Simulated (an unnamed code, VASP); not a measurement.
Sr: VASP beside the unnamed code

```
Sr
1.0
     0.00000    4.02633    4.02633
     4.02633    0.00000    4.02633
     4.02633    4.02633    0.00000
Sr
2
Direct
  0.50000 0.50000 0.50000
  0.75000 0.75000 0.75000
```

Alike in both runs: task single point; functional r2SCAN; k mesh 4 × 4 × 4; occupations gaussian, width 0.1 eV; no spin polarisation.

|  | VASP | unnamed code |
| --- | --- | --- |
| version | VASP 6.6.1 | unnamed code |
| potentials or method | VASP PAW PBE potentials, release 64 (Sr_sv) | scalar-relativistic, plane waves, PAW |
| plane-wave cutoff (eV) | 550 | 500 |
| valence electrons in the cell | 20 | 20 |

|  | VASP | unnamed code | unnamed code less VASP |
| --- | --- | --- | --- |
| gap on the k mesh at the Fermi level (eV) | none | none | - |
| pressure (GPa) | 2.0 | 2.0 | +0.02 |

VASP's potentials were made for PBE, not for r2SCAN. A gap of «none» marks a metal or a gap that the smearing closes.
